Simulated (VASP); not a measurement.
# KCo3N (P1) in VASP: single point with PBE

Aim: the single point of KCo3N with PBE.

All numbers are computed with VASP 6.6.1; they aren't measurements. Logs are shortened: lines on timing, memory, paths and dates and some standing lists are left out, and cuts for length are marked.

## (1) The cell of the first run

The typed cell holds 5 atoms: a = 3.994 Å, b = 3.848 Å, c = 3.920 Å, α = 89.24°, β = 89.07°, γ = 87.79°.

## (2) Single point, PBE, collinear spin, ferrimagnetic start

The input, INCAR:

```
SYSTEM = KCo3N
ALGO = Normal ; EDIFF = 1E-6
ENCUT = 600 ; GGA = PE
GGA_COMPAT = .FALSE. ; ISIF = 2
ISMEAR = -1 ; ISPIN = 2
LASPH = .TRUE. ; LCHARG = .FALSE.
LMAXMIX = 4 ; LORBIT = 11
LREAL = .FALSE. ; LWAVE = .FALSE.
MAGMOM = 0 3 -3 3 0 ; NBANDS = 32
NELM = 200 ; PREC = Accurate
SIGMA = 0.15
```

The input, KPOINTS:

```
Automatic mesh
0
Gamma
  2 2 2
  0.5 0.5 0.5
```

The input, POSCAR:

```
KCo3N
1.0
    2.1564119802      3.1973051350      1.0396349148
    2.2813595515     -2.0958992195      2.2828618560
    2.4811740657     -0.6283642024     -2.9686842893
N Co K
1 3 1
Direct
    0.2067460000      0.1925270000      0.3503630000
    0.6961580000      0.1036600000      0.3423490000
    0.2101820000      0.5799580000      0.3494450000
    0.2127140000      0.0793880000      0.8664340000
    0.6910940000      0.5937380000      0.8370300000
```

Potentials or basis: VASP PAW PBE potentials, release 64 (N, Co, K_sv).

On the command line:

```
cat potpaw_PBE.64/N/POTCAR potpaw_PBE.64/Co/POTCAR potpaw_PBE.64/K_sv/POTCAR > POTCAR
mpirun -np 1 vasp_std > vasp.out
```

OUTCAR:

```text
SYSTEM = KCo3N
   EDIFF = 1E-6
   ENCUT = 600
   GGA = PE
   ISIF = 2
   ISMEAR = -1
   ISPIN = 2
   LASPH = .TRUE.
   LORBIT = 11
   LREAL = .FALSE.
   NELM = 200
   PREC = Accurate

 ion  position               nearest neighbor table
   1  0.207  0.193  0.350-   3 1.49   4 1.95   2 1.97   4 2.06   2 2.08   3 2.36
   2  0.696  0.104  0.342-   1 1.97   1 2.08   3 2.62   4 2.71   5 2.72   5 2.72   5 2.74   4 2.76
                             4 2.80   3 2.81   5 2.81   3 2.82   3 2.85   4 2.93
   3  0.210  0.580  0.349-   1 1.49   1 2.36   2 2.62   4 2.68   4 2.72   5 2.73   5 2.76   4 2.78
                             5 2.80   2 2.81   4 2.81   2 2.82   2 2.85   5 2.91
   4  0.213  0.079  0.866-   1 1.95   1 2.06   5 2.62   3 2.68   2 2.71   3 2.72   2 2.76   3 2.78
                             2 2.80   5 2.80   3 2.81   5 2.82   5 2.86   2 2.93
   5  0.691  0.594  0.837-   4 2.62   2 2.72   2 2.72   3 2.73   2 2.74   3 2.76   3 2.80   4 2.80
                             2 2.81   4 2.82   4 2.86   3 2.91

  Warning from LATTYP: Got some problem with cell dimensions!
  Tried to take original basis but could not verify dimensions!
  LATTYP: Found a triclinic cell.
 ALAT       =     5.4564019081
 B/A-ratio  =     0.7052682966
 C/A-ratio  =     1.6018161608
 COS(alpha) =     0.0056781813
 COS(beta)  =     0.6429945454
 COS(gamma) =     0.6957270508

  Lattice vectors:

 A1 = (  -0.1998145142,  -1.4675350171,   5.2515461453)
 A2 = (   2.2813595515,  -2.0958992195,   2.2828618560)
 A3 = (  -2.8059361512,   4.4540335398,   6.9770034934)

Analysis of symmetry for initial positions (statically):
=====================================================================
 Subroutine PRICEL returns:
 Original cell was already a primitive cell.

 Routine SETGRP: Setting up the symmetry group for a
 triclinic supercell.

 Subroutine GETGRP returns: Found  1 space group operations
 (whereof  1 operations were pure point group operations)
 out of a pool of  2 trial point group operations.

The static configuration has the point symmetry C_1 .

Analysis of symmetry for dynamics (positions and initial velocities):
=====================================================================
 Subroutine PRICEL returns:
 Original cell was already a primitive cell.

 Routine SETGRP: Setting up the symmetry group for a
 triclinic supercell.

 Subroutine GETGRP returns: Found  1 space group operations
 (whereof  1 operations were pure point group operations)
 out of a pool of  2 trial point group operations.

The dynamic configuration has the point symmetry C_1 .

Analysis of structural, dynamic, and magnetic symmetry:
=====================================================================
 Subroutine PRICEL returns:
 Original cell was already a primitive cell.

 Routine SETGRP: Setting up the symmetry group for a
 triclinic supercell.

 Subroutine GETGRP returns: Found  1 space group operations
 (whereof  1 operations were pure point group operations)
 out of a pool of  2 trial point group operations.

The overall configuration has the point symmetry C_1 .

 Subroutine INISYM returns: Found  1 space group operations
 (whereof  1 operations are pure point group operations),
 and found     1 'primitive' translations

----------------------------------------------------------------------------------------

                                     Primitive cell

  volume of cell :      60.1910

  direct lattice vectors                    reciprocal lattice vectors
     2.156411980  3.197305135  1.039634915     0.127203957  0.206622527  0.062580235
     2.281359552 -2.095899220  2.282861856     0.146841256 -0.149212066  0.154310190
     2.481174066 -0.628364202 -2.968684289     0.157465035 -0.042381920 -0.196272321

  length of vectors
     3.994209998  3.848227280  3.919713347     0.250579331  0.260073508  0.255175016

  position of ions in fractional coordinates (direct lattice)
     0.206746000  0.192527000  0.350363000
     0.696158000  0.103660000  0.342349000
     0.210182000  0.579958000  0.349445000
     0.212714000  0.079388000  0.866434000
[... 30 lines left out ...]

 Subroutine IBZKPT returns following result:
 ===========================================

 Found      4 irreducible k-points:

 Following reciprocal coordinates:
            Coordinates               Weight
  0.250000  0.250000  0.250000      2.000000
 -0.250000  0.250000  0.250000      2.000000
  0.250000 -0.250000  0.250000      2.000000
 -0.250000 -0.250000  0.250000      2.000000
   k-points           NKPTS =      4   k-points in BZ     NKDIM =      4   number of bands    NBANDS=     32
   number of dos      NEDOS =    301   number of ions     NIONS =      5
   total plane-waves  NPLWV =  32768
   dimension x,y,z NGX =    32 NGY =   32 NGZ =   32
   dimension x,y,z NGXF=    64 NGYF=   64 NGZF=   64
   ions per type =               1   3   1
   NGX,Y,Z   is equivalent  to a cutoff of  13.32, 13.82, 13.57 a.u.
   NGXF,Y,Z  is equivalent  to a cutoff of  26.64, 27.65, 27.14 a.u.
 SYSTEM =  KCo3N
   PREC   = accura    normal or accurate (medium, high low for compatibility)
   ISTART =      0    job   : 0-new  1-cont  2-samecut
   ICHARG =      2    charge: 1-file 2-atom 10-const
   ISPIN  =      2    spin polarized calculation?
   LNONCOLLINEAR =      F non collinear calculations
   LSORBIT =      F    spin-orbit coupling
   LASPH  =      T    aspherical Exc in radial PAW
   ENCUT  =  600.0 eV  44.10 Ry    6.64 a.u.   7.98  7.69  7.83*2*pi/ulx,y,z
   NELM   =    200;   NELMIN=  2; NELMDL= -5     # of ELM steps
   EDIFF  = 0.1E-05   stopping-criterion for ELM
   LREAL  =      F    real-space projection
   EDIFFG = 0.1E-04   stopping-criterion for IOM
   NSW    =      0    number of steps for IOM
   IBRION =     -1    ionic relax: 0-MD 1-quasi-New 2-CG
   NFREE  =      0    steps in history (QN), initial steepest desc. (CG)
   ISIF   =      2    stress and relaxation
   ISYM   =      2    0-nonsym 1-usesym 2-fastsym
   POTIM  = 0.5000    time-step for ionic-motion
   TEBEG  =    0.0;   TEEND  =   0.0 temperature during run
   PSTRESS=    0.0 pullay stress
   NELECT =      41.0000    total number of electrons
   NUPDOWN=      -1.0000    fix difference up-down
   EMIN   =  10.00;   EMAX   =-10.00  energy-range for DOS
   EFERMI =   0.00;   METHOD = LEGACY
   ISMEAR =    -1;   SIGMA  =   0.15  broadening in eV -4-tet -1-fermi 0-gaus
   EFERMI_NEDOS =   21; number of points for ismear=-14 and -15
   IALGO  =     38    algorithm
   IMIX   =      4    mixing-type and parameters
     AMIX     =   0.40;   BMIX     =  1.00
     AMIX_MAG =   1.60;   BMIX_MAG =  1.00
  volume/ion in A,a.u.               =      12.04        81.24
  Fermi-wavevector in a.u.,A,eV,Ry     =   1.440430  2.722019 28.229910  2.074840
  Thomas-Fermi vector in A             =   2.559175
   LORBIT       =     11    0 simple, 1 ext, 2 COOP (PROOUT), +10 PAW based schemes
   GGA     = PE    functional components
   LHFCALC =     F    Hartree Fock is set to
   AEXX    =    0.0000 exact exchange contribution
   IVDW    =     0    specifies the selected vdW correction
   LEPSILON=     F    determine dielectric tensor
   LRPA    =     F    only Hartree local field effects (RPA)
 spin polarized calculation
  energy-cutoff  :      600.00
  volume of cell :       60.19
 maximum number of plane-waves:      2011
   NGX = 15   NGY = 15   NGZ = 15

 number of electron      41.0000009 magnetization       0.7738636

 Free energy of the ion-electron system (eV)
  ---------------------------------------------------
  ext. energy  EPLUGINS =         0.00000000
  ---------------------------------------------------
  free energy    TOTEN  =       -25.88174486 eV

  energy without entropy =      -25.60997349  energy(sigma->0) =      -25.74585917

 E-fermi :   7.3509     XC(G=0): -12.0785

 val. band max:        7.1297275947   @ k =   0.2500   0.2500   0.2500
 cond. band min:       7.5075621543   @ k =   0.2500  -0.2500   0.2500
 fundamental gap:      0.3778345597
 Fermi energy:         7.3509462442

 spin component 1

 k-point     1 :       0.2500    0.2500    0.2500
  band No.  band energies     occupation
      1     -22.1075      1.00000
      2      -9.3655      1.00000
      3      -6.0295      1.00000
      4      -5.9998      1.00000
      5      -5.9676      1.00000
      6       0.0480      1.00000
[... 129 lines left out ...]
     31      16.7829      0.00000
     32      18.3827      0.00000
 Fermi energy:         7.3509462442

 spin component 2

 k-point     1 :       0.2500    0.2500    0.2500
  band No.  band energies     occupation
      1     -22.1263      1.00000
      2      -9.3866      1.00000
      3      -6.0517      1.00000
      4      -6.0211      1.00000
      5      -5.9887      1.00000
      6       0.0752      1.00000
[... 129 lines left out ...]
     31      16.7813      0.00000
     32      18.3810      0.00000

------------------------ aborting loop because EDIFF is reached ----------------------------------------

  FORCE on cell =-STRESS in cart. coord.  units (eV):
  Direction    XX          YY          ZZ          XY          YZ          ZX
  --------------------------------------------------------------------------------------
  -------------------------------------------------------------------------------------
  Total        6.2495121      6.5675271      7.1390115     -6.1771926     -5.9299352      5.9426090
  in kB      166.3509288    174.8159240    190.0278244   -164.4259119   -157.8443582    158.1817126
  external PRESSURE =     177.0648924 kB  Pullay stress =       0.0000000 kB

 VOLUME and BASIS-vectors are now :
 -----------------------------------------------------------------------------
  energy-cutoff  :      600.00
  volume of cell :       60.19
      direct lattice vectors                 reciprocal lattice vectors
     2.156411980  3.197305135  1.039634915     0.127203957  0.206622527  0.062580235
     2.281359552 -2.095899220  2.282861856     0.146841256 -0.149212066  0.154310190
     2.481174066 -0.628364202 -2.968684289     0.157465035 -0.042381920 -0.196272321

 POSITION                                       TOTAL-FORCE (eV/Angst)
 -----------------------------------------------------------------------------------
      1.75436      0.03736     -0.38566        -7.159066      6.403048     -7.347801
      2.58712      1.79345     -0.05593         0.132152      0.553848     -0.218888
      2.64337     -0.76310      0.50508         6.687974     -6.730903      6.917766
      2.78959     -0.03071     -2.16979        -0.079207     -0.807364      0.589954
      4.92163      0.43926     -0.41097         0.418148      0.581371      0.058969
 -----------------------------------------------------------------------------------
    total drift:                               -0.000156     -0.000254     -0.000009

  FREE ENERGIE OF THE ION-ELECTRON SYSTEM (eV)
  ---------------------------------------------------
  free  energy   TOTEN  =       -25.8817448612 eV

  energy  without entropy=      -25.6099734883  energy(sigma->0) =      -25.74585917

 total charge

# of ion       s       p       d       tot
------------------------------------------
    1        1.269   2.461   0.000   3.730
    2        0.381   0.335   7.468   8.184
    3        0.540   0.576   7.736   8.851
    4        0.384   0.353   7.467   8.203
    5        2.018   5.610   0.174   7.803
--------------------------------------------------
tot          4.592   9.335  22.845  36.772

 magnetization (x)

# of ion       s       p       d       tot
------------------------------------------
    1       -0.001  -0.014   0.000  -0.015
    2       -0.004  -0.006   0.379   0.370
    3       -0.005  -0.008   0.184   0.171
    4       -0.004  -0.006   0.342   0.332
    5       -0.001  -0.007  -0.010  -0.018
--------------------------------------------------
tot         -0.016  -0.041   0.896   0.839
```

It used 39 s of CPU time on 1 thread of Intel(R) Xeon(R) Processor (Emerald Rapids) (shared host).

What came out:

* Free energy: -25.8817 eV
* Pressure: 17.7 GPa
* Largest force: 12.093 eV/Å
* Band gap on the k mesh: 0.38 eV (least direct gap 0.47 eV)
* Net moment: 0.77 μB per cell
* Site moments: N -0.01; Co +0.37, +0.17, +0.33; K -0.02 μB
* Valence electrons inside the program's atomic spheres: N 3.73; Co 8.18, 8.85, 8.20; K 7.80

Forces on the atoms (eV/Å):
```
N   -7.159  6.403 -7.348
Co   0.132  0.554 -0.219
Co   6.688 -6.731  6.918
Co  -0.079 -0.807  0.590
K    0.418  0.581  0.059
```

Stress tensor (GPa, compression positive):
```
 16.64 -16.44  15.82
-16.44  17.48 -15.78
 15.82 -15.78  19.00
```

Levels at points of the mesh, in eV from the valence-band top:
Spin up:
```tsv
k point	band 18	band 19	band 20	band 21	band 22	band 23	band 24	band 25
(0.25, 0.25, 0.25)	-0.70	-0.47	-0.41	0.00	0.79	0.97	2.92	4.17
```
Spin down:
```csv
k point,band 18,band 19,band 20,band 21,band 22,band 23
"(0.25, 0.25, 0.25)",-0.40,-0.27,-0.19,0.47,1.04,1.20
```

Caveat: the k points lie up to 0.82 Å⁻¹ apart, too coarse for converged energies, forces and pressures; a shifted mesh leaves out Γ, where band edges can lie; forces of over 1 eV/Å act on the atoms, so gaps and moduli don't describe the material at rest.
